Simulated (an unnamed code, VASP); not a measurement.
**WSe2: VASP beside the unnamed code**

The input INCAR:

```
SYSTEM = WSe2
  PREC = Accurate
  ENCUT = 600
  EDIFF = 1E-7
  ISMEAR = -1
  SIGMA = 0.02
  LREAL = .False.
  LASPH = .True.
  NELM = 100
  ALGO = Normal
  ISIF = 3
  LWAVE = .False.
  LCHARG = .False.
  IBRION = 2
  NSW = 80
  EDIFFG = -0.01
```

The input KPOINTS:

```
Automatic mesh
0
Gamma
  12 12 2
  0 0 0
```

The input POSCAR:

```
WSe2
1.0
    3.2900000000      0.0000000000      0.0000000000
   -1.6450000000      2.8492235800      0.0000000000
    0.0000000000      0.0000000000     12.9700000000
W Se
2 4
Direct
    0.3333333300      0.6666666700      0.2500000000
    0.6666666700      0.3333333300      0.7500000000
    0.3333333300      0.6666666700      0.6210000000
    0.6666666700      0.3333333300      0.1210000000
    0.3333333300      0.6666666700      0.8790000000
    0.6666666700      0.3333333300      0.3790000000
```

Input for the unnamed code:

```yaml
crystal:
  lattice:
    - [3.29, 0.0, 0.0]
    - [-1.645, 2.84922358, 0.0]
    - [0.0, 0.0, 12.97]
  atoms:
    - { symbol: W, position: [0.33333333, 0.66666667, 0.25] }
    - { symbol: W, position: [0.66666667, 0.33333333, 0.75] }
    - { symbol: Se, position: [0.33333333, 0.66666667, 0.621] }
    - { symbol: Se, position: [0.66666667, 0.33333333, 0.121] }
    - { symbol: Se, position: [0.33333333, 0.66666667, 0.879] }
    - { symbol: Se, position: [0.66666667, 0.33333333, 0.379] }
  symmetry: { tolerance: 0.0003 }
hamiltonian:
  xc: lda
  pseudopotentials: { kind: paw, paw: { folder: soft_1 } }
basis:
  ecutwfc: 420
magnetization:
  spin_polarized: false
scf:
  occupations: { method: fermi_dirac, width: 0.02 }
kpoints:
  mp_grid: { grid: [12, 12, 2], shift: [0, 0, 0] }
output:
  forces: true
  stress: true
  eigenvalues: true
relax:
  max_steps: 60
  cell: {}
```

Alike in both runs: task relaxation of cell and atoms; functional LDA; k mesh 12 × 12 × 2; occupations fermi-dirac, width 0.02 eV; no spin polarisation.

|  | VASP | unnamed code |
| --- | --- | --- |
| version | VASP 6.6.1 | unnamed code |
| potentials or method | VASP PAW LDA potentials, release 64 (W_sv, Se), cutoff 600 eV | PAW plane waves |
| valence electrons in the cell | 52 | 92 |

The unnamed code gave:

* gap on the k mesh at the Fermi level, each at its own relaxed structure (eV): 0.89
* relaxed volume (Å³/atom): 19.55
* relaxed cell length with the largest relative difference (Å): 3.250

Q: Estimate VASP's values.

A: gap on the k mesh at the Fermi level, each at its own relaxed structure (eV): 0.87; relaxed volume (Å³/atom): 19.63; relaxed cell length with the largest relative difference (Å): 3.256.

LDA's correlation is that of Perdew and Zunger in VASP and of Perdew and Wang (1992) in the unnamed code. VASP's potentials hold 52 valence electrons a cell and the unnamed code's 92, so a difference there can come from the potentials and not from the codes.

Neither program's run includes spin-orbit coupling.

Run times:

|  | VASP | unnamed code |
| --- | --- | --- |
| wall time | not given | 36 s |
| run on | 1 core | 2 threads |
| processor | Intel Xeon Platinum 8259CL (Skylake/Cascade Lake) | Intel Xeon 6975P-C (Granite Rapids) |
| launch command | `mpirun -np 1 vasp_std > vasp.out` | `dft run input.yaml --threads 2 --pin off --max-ram 5120MiB --backend cpu --events-out ev --progress --plain --runs-dir out` |

Each time is that of a single run on a host shared with other jobs, which can slow it. The unnamed code's time covers its whole relaxation, of 6 steps. The unnamed code was a development build.
